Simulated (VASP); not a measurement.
# CdF2 (Fm-3m) in VASP: a series of runs

CdF2 is run at these levels: r2SCAN, revPBE, PBE; tasks: single point, relaxation of cell and atoms.

Program: VASP 6.6.1. These are calculated values, not measurements. Logs are shortened: lines on timing, memory, paths and dates and some standing lists are left out, and cuts for length are marked.

### 1 The cell of the first run

Symmetry: Fm-3m, No. 225, cubic system. The conventional cell has a = 5.481 Å, b = 5.481 Å, c = 5.481 Å, α = 90.00°, β = 90.00°, γ = 90.00°. Within 3.1 Å of Cd (site symmetry m-3m) lie 8 F at 2.37 Å. Within 3.1 Å of F (site symmetry -43m) lie 4 Cd at 2.37 Å and 6 F at 2.74 Å.

### 2 Single point, r2SCAN

Input file POSCAR:

```
CdF2
1.0
    0.0000000000      2.7406778771      2.7406778771
    2.7406778771      0.0000000000      2.7406778771
    2.7406778771      2.7406778771      0.0000000000
Cd F
1 2
Direct
    0.5000000000      0.5000000000      0.5000000000
    0.2500000000      0.2500000000      0.2500000000
    0.7500000000      0.7500000000      0.7500000000
```

Input file INCAR.step1:

```
PREC = Accurate
ENCUT = 660
ISMEAR = 0
SIGMA = 0.02
LREAL = False
LASPH = True
NELM = 120
NBANDS = 20
GGA = PE
ALGO = Normal
EDIFF = 1E-5
LWAVE = True
LCHARG = False
GGA_COMPAT = False
```

Input file INCAR.step2:

```
PREC = Accurate
ENCUT = 660
EDIFF = 1E-6
ISMEAR = 0
SIGMA = 0.02
LREAL = False
LASPH = True
NELM = 120
ALGO = Normal
ISIF = 2
LWAVE = False
LCHARG = False
METAGGA = R2SCAN
LMIXTAU = True
NBANDS = 20
ISTART = 1
GGA_COMPAT = False
```

Input file KPOINTS:

```
Automatic mesh
0
Gamma
  8 8 8
```

Potentials or basis: VASP PAW PBE potentials, release 64 (Cd, F).

Started as:

```bash
$ cat potpaw_PBE.64/Cd/POTCAR potpaw_PBE.64/F/POTCAR > POTCAR
$ cp INCAR.step1 INCAR
$ mpirun -np 1 vasp_std > vasp.out
$ cp INCAR.step2 INCAR
$ mpirun -np 1 vasp_std > vasp.out
```

OUTCAR:

```text
PREC = Accurate
   ENCUT = 660
   EDIFF = 1E-6
   ISMEAR = 0
   LREAL = False
   LASPH = True
   NELM = 120
   ISIF = 2
   METAGGA = R2SCAN
   ISTART = 1

 ion  position               nearest neighbor table
   1  0.500  0.500  0.500-   2 2.37   3 2.37   2 2.37   2 2.37   2 2.37   3 2.37   3 2.37   3 2.37

   2  0.250  0.250  0.250-   1 2.37   1 2.37   1 2.37   1 2.37
   3  0.750  0.750  0.750-   1 2.37   1 2.37   1 2.37   1 2.37

  LATTYP: Found a face centered cubic cell.
 ALAT       =     5.4813557542

  Lattice vectors:

 A1 = (   0.0000000000,   2.7406778771,   2.7406778771)
 A2 = (   2.7406778771,   0.0000000000,   2.7406778771)
 A3 = (   2.7406778771,   2.7406778771,   0.0000000000)

Analysis of symmetry for initial positions (statically):
=====================================================================
 Subroutine PRICEL returns:
 Original cell was already a primitive cell.

 Routine SETGRP: Setting up the symmetry group for a
 face centered cubic supercell.

 Subroutine GETGRP returns: Found 48 space group operations
 (whereof 48 operations were pure point group operations)
 out of a pool of 48 trial point group operations.

The static configuration has the point symmetry O_h .

Analysis of symmetry for dynamics (positions and initial velocities):
=====================================================================
 Subroutine PRICEL returns:
 Original cell was already a primitive cell.

 Routine SETGRP: Setting up the symmetry group for a
 face centered cubic supercell.

 Subroutine GETGRP returns: Found 48 space group operations
 (whereof 48 operations were pure point group operations)
 out of a pool of 48 trial point group operations.

The dynamic configuration has the point symmetry O_h .

 Subroutine INISYM returns: Found 48 space group operations
 (whereof 48 operations are pure point group operations),
 and found     1 'primitive' translations

----------------------------------------------------------------------------------------

                                     Primitive cell

  volume of cell :      41.1722

  direct lattice vectors                    reciprocal lattice vectors
     0.000000000  2.740677877  2.740677877    -0.182436617  0.182436617  0.182436617
     2.740677877  0.000000000  2.740677877     0.182436617 -0.182436617  0.182436617
     2.740677877  2.740677877  0.000000000     0.182436617  0.182436617 -0.182436617

  length of vectors
     3.875903824  3.875903824  3.875903824     0.315989490  0.315989490  0.315989490

  position of ions in fractional coordinates (direct lattice)
     0.500000000  0.500000000  0.500000000
     0.250000000  0.250000000  0.250000000
     0.750000000  0.750000000  0.750000000

  ion indices of the primitive-cell ions
   primitive index   ion index
                 1           1
                 2           2
                 3           3

----------------------------------------------------------------------------------------

 KPOINTS: Automatic mesh

Automatic generation of k-mesh.
 Grid dimensions read from file:
 generate k-points for:    8    8    8

 Generating k-lattice:

  Cartesian coordinates                     Fractional coordinates (reciprocal lattice)
    -0.022804577  0.022804577  0.022804577     0.125000000  0.000000000  0.000000000
     0.022804577 -0.022804577  0.022804577     0.000000000  0.125000000  0.000000000
     0.022804577  0.022804577 -0.022804577     0.000000000  0.000000000  0.125000000

  Length of vectors
     0.039498686  0.039498686  0.039498686

  Shift w.r.t. Gamma in fractional coordinates (k-lattice)
     0.000000000  0.000000000  0.000000000

 Subroutine IBZKPT returns following result:
 ===========================================

 Found     29 irreducible k-points:

 Following reciprocal coordinates:
            Coordinates               Weight
  0.000000  0.000000  0.000000      1.000000
  0.125000  0.000000  0.000000      8.000000
  0.250000  0.000000  0.000000      8.000000
  0.375000  0.000000  0.000000      8.000000
  0.500000  0.000000  0.000000      4.000000
  0.125000  0.125000  0.000000      6.000000
[... 16 lines left out ...]
  0.500000  0.250000  0.125000     48.000000
 -0.375000  0.250000  0.125000     24.000000
 [... further k-points ...]
   k-points           NKPTS =     29   k-points in BZ     NKDIM =     29   number of bands    NBANDS=     20
   number of dos      NEDOS =    301   number of ions     NIONS =      3
   total plane-waves  NPLWV =  32768
   dimension x,y,z NGX =    32 NGY =   32 NGZ =   32
   dimension x,y,z NGXF=    64 NGYF=   64 NGZF=   64
   ions per type =               1   2
   NGX,Y,Z   is equivalent  to a cutoff of  13.73, 13.73, 13.73 a.u.
   NGXF,Y,Z  is equivalent  to a cutoff of  27.45, 27.45, 27.45 a.u.
 SYSTEM =  unknown system
   PREC   = accura    normal or accurate (medium, high low for compatibility)
   ISTART =      1    job   : 0-new  1-cont  2-samecut
   ICHARG =      0    charge: 1-file 2-atom 10-const
   ISPIN  =      1    spin polarized calculation?
   LNONCOLLINEAR =      F non collinear calculations
   LSORBIT =      F    spin-orbit coupling
   LASPH  =      T    aspherical Exc in radial PAW
   ENCUT  =  660.0 eV  48.51 Ry    6.96 a.u.   8.12  8.12  8.12*2*pi/ulx,y,z
   NELM   =    120;   NELMIN=  2; NELMDL=  0     # of ELM steps
   EDIFF  = 0.1E-05   stopping-criterion for ELM
   LREAL  =      F    real-space projection
   EDIFFG = 0.1E-04   stopping-criterion for IOM
   NSW    =      0    number of steps for IOM
   IBRION =     -1    ionic relax: 0-MD 1-quasi-New 2-CG
   NFREE  =      0    steps in history (QN), initial steepest desc. (CG)
   ISIF   =      2    stress and relaxation
   ISYM   =      2    0-nonsym 1-usesym 2-fastsym
   POTIM  = 0.5000    time-step for ionic-motion
   TEBEG  =    0.0;   TEEND  =   0.0 temperature during run
   PSTRESS=    0.0 pullay stress
   NELECT =      26.0000    total number of electrons
   NUPDOWN=      -1.0000    fix difference up-down
   EMIN   =  10.00;   EMAX   =-10.00  energy-range for DOS
   EFERMI =   0.00;   METHOD = LEGACY
   ISMEAR =     0;   SIGMA  =   0.02  broadening in eV -4-tet -1-fermi 0-gaus
   EFERMI_NEDOS =   21; number of points for ismear=-14 and -15
   IALGO  =     38    algorithm
   IMIX   =      4    mixing-type and parameters
     AMIX     =   0.40;   BMIX     =  1.00
     AMIX_MAG =   1.60;   BMIX_MAG =  1.00
  volume/ion in A,a.u.               =      13.72        92.61
  Fermi-wavevector in a.u.,A,eV,Ry     =   1.404531  2.654178 26.840308  1.972707
  Thomas-Fermi vector in A             =   2.527083
   LORBIT       =      0    0 simple, 1 ext, 2 COOP (PROOUT), +10 PAW based schemes
   METAGGA = R2SCAN    functional components
   LHFCALC =     F    Hartree Fock is set to
   AEXX    =    0.0000 exact exchange contribution
   IVDW    =     0    specifies the selected vdW correction
   LEPSILON=     F    determine dielectric tensor
   LRPA    =     F    only Hartree local field effects (RPA)
 non-spin polarized calculation
 Gauss-broadening in eV      SIGMA  =   0.02
  energy-cutoff  :      660.00
  volume of cell :       41.17
 maximum number of plane-waves:      1604
   NGX = 17   NGY = 17   NGZ = 17

 number of electron      25.9999991 magnetization

 Free energy of the ion-electron system (eV)
  ---------------------------------------------------
  ext. energy  EPLUGINS =         0.00000000
  ---------------------------------------------------
  free energy    TOTEN  =       -33.70796178 eV

  energy without entropy =      -33.70796178  energy(sigma->0) =      -33.70796178

 E-fermi :  -2.0986     XC(G=0): -10.7498

 val. band max:       -2.2419558309   @ k =  -0.2500   0.5000   0.2500
 cond. band min:       1.3267784741   @ k =   0.0000   0.0000   0.0000
 fundamental gap:      3.5687343050
 Fermi energy:        -2.0985823189

 k-point     1 :       0.0000    0.0000    0.0000
  band No.  band energies     occupation
      1     -23.9063      2.00000
      2     -22.9713      2.00000
      3      -7.7345      2.00000
      4      -7.7345      2.00000
      5      -7.7345      2.00000
      6      -6.7183      2.00000
[... 12 lines left out ...]
     19      18.2256      0.00000
     20      18.2256      0.00000

 k-point     2 :       0.1250    0.0000    0.0000
  band No.  band energies     occupation
      1     -23.8647      2.00000
      2     -23.0083      2.00000
      3      -7.6824      2.00000
      4      -7.6824      2.00000
      5      -7.5880      2.00000
      6      -6.7321      2.00000
[... 12 lines left out ...]
     19      17.7952      0.00000
     20      17.7952      0.00000

 k-point     3 :       0.2500    0.0000    0.0000
  band No.  band energies     occupation
      1     -23.7513      2.00000
      2     -23.1093      2.00000
      3      -7.5641      2.00000
      4      -7.5641      2.00000
      5      -7.1993      2.00000
      6      -6.7421      2.00000
[... 12 lines left out ...]
     19      17.0764      0.00000
     20      17.4205      0.00000

 k-point     4 :       0.3750    0.0000    0.0000
  band No.  band energies     occupation
      1     -23.5946      2.00000
      2     -23.2519      2.00000
      3      -7.4693      2.00000
      4      -7.4693      2.00000
      5      -6.7289      2.00000
      6      -6.6991      2.00000
[... 12 lines left out ...]
     19      16.5406      0.00000
     20      17.0897      0.00000

 k-point     5 :       0.5000    0.0000    0.0000
  band No.  band energies     occupation
      1     -23.4479      2.00000
      2     -23.3921      2.00000
      3      -7.4414      2.00000
      4      -7.4414      2.00000
      5      -6.6583      2.00000
      6      -6.6583      2.00000
[... 12 lines left out ...]
     19      16.3374      0.00000
     20      16.7718      0.00000
[... 353 lines left out ...]
      6      -6.6241      2.00000
[... 12 lines left out ...]
     19      17.7194      0.00000
     20      20.0902      0.00000

 k-point    22 :       0.3750    0.2500    0.1250
  band No.  band energies     occupation
      1     -23.6732      2.00000
      2     -23.1729      2.00000
      3      -7.4315      2.00000
      4      -7.4069      2.00000
      5      -6.9807      2.00000
      6      -6.9198      2.00000
[... 12 lines left out ...]
     19      17.7379      0.00000
     20      20.1639      0.00000

 k-point    23 :       0.5000    0.2500    0.1250
  band No.  band energies     occupation
      1     -23.5473      2.00000
      2     -23.2835      2.00000
      3      -7.3478      2.00000
      4      -7.2786      2.00000
      5      -6.8877      2.00000
      6      -6.7032      2.00000
[... 12 lines left out ...]
     19      17.1210      0.00000
     20      20.2317      0.00000

 k-point    24 :      -0.3750    0.2500    0.1250
  band No.  band energies     occupation
      1     -23.4260      2.00000
      2     -23.3980      2.00000
      3      -7.3210      2.00000
      4      -7.2453      2.00000
      5      -6.7471      2.00000
      6      -6.7373      2.00000
[... 12 lines left out ...]
     19      16.8708      0.00000
     20      20.6068      0.00000

 [... further k-points ...]
[... 5 lines left out ...]
  --------------------------------------------------------------------------------------
  -------------------------------------------------------------------------------------
  Total       -1.1905393     -1.1905393     -1.1905393      0.0000000      0.0000000      0.0000000
  in kB      -46.3287226    -46.3287226    -46.3287226      0.0000000      0.0000000      0.0000000
  external PRESSURE =     -46.3287226 kB  Pullay stress =       0.0000000 kB

 VOLUME and BASIS-vectors are now :
 -----------------------------------------------------------------------------
  energy-cutoff  :      660.00
  volume of cell :       41.17
      direct lattice vectors                 reciprocal lattice vectors
     0.000000000  2.740677877  2.740677877    -0.182436617  0.182436617  0.182436617
     2.740677877  0.000000000  2.740677877     0.182436617 -0.182436617  0.182436617
     2.740677877  2.740677877  0.000000000     0.182436617  0.182436617 -0.182436617

 POSITION                                       TOTAL-FORCE (eV/Angst)
 -----------------------------------------------------------------------------------
      2.74068      2.74068      2.74068        -0.000000      0.000000     -0.000000
      1.37034      1.37034      1.37034        -0.000000     -0.000000     -0.000000
      4.11102      4.11102      4.11102         0.000000      0.000000      0.000000
 -----------------------------------------------------------------------------------
    total drift:                               -0.000000     -0.000000      0.000000

  FREE ENERGIE OF THE ION-ELECTRON SYSTEM (eV)
  ---------------------------------------------------
  free  energy   TOTEN  =       -33.7079617782 eV

  energy  without entropy=      -33.7079617782  energy(sigma->0) =      -33.70796178
```

Wall time 46 s (1 thread of Intel Xeon 8481C, shared host); peak memory 0.2 GiB.

Results:

```
Free energy            : -33.7080 eV
Pressure               : -4.6 GPa
Band gap on the k mesh : 3.57 eV (least direct gap 4.14 eV)
```

Caveat: the cell stands under tension; the PAW data sets were made with another functional, which shifts forces and pressure a little. A k mesh can miss the band edges.

### 3 Single point, revPBE

Input file INCAR:

```
SYSTEM = CdF2
ALGO = Normal
EDIFF = 1E-6
ENCUT = 600
GGA = RE
GGA_COMPAT = .FALSE.
ISIF = 2
ISMEAR = 0
LASPH = .TRUE.
LCHARG = .FALSE.
LREAL = .FALSE.
LWAVE = .FALSE.
NBANDS = 20
NELM = 120
PREC = Accurate
SIGMA = 0.02
```

Input file KPOINTS:

```
k-points
0
G
  8 8 8
  0 0 0
```

POSCAR is that of step 2.

Potentials or basis: VASP PAW PBE potentials, release 64 (Cd, F).

Started as:

```bash
$ cat potpaw_PBE.64/Cd/POTCAR potpaw_PBE.64/F/POTCAR > POTCAR
$ mpirun -np 1 vasp_std > vasp.out
```

Wall time 15 s (1 thread of Intel Xeon 8481C, shared host); peak memory 0.18 GiB.

It converged, with:

```yaml
Free_energy: -10.0531 eV
Pressure: 3.7 GPa
Band_gap_on_the_k_mesh: 3.04 eV (least direct gap 3.61 eV)
```

Levels at points of the mesh, in eV from the valence-band top:
```csv
k point,band 11,band 12,band 13,band 14,band 15,band 16
"(0.00, 0.00, 0.00)",-0.56,-0.56,-0.56,3.04,12.63,12.63
"(0.50, 0.00, 0.00)",-1.63,-0.43,-0.43,6.88,9.22,14.19
"(0.50, 0.50, 0.00)",-0.40,-0.08,-0.08,7.68,9.54,12.15
```

Caveat: the cell stands under pressure; the PAW data sets were made with another functional, which shifts forces and pressure a little. A k mesh can miss the band edges.

(Continued in part 2 of 3.)
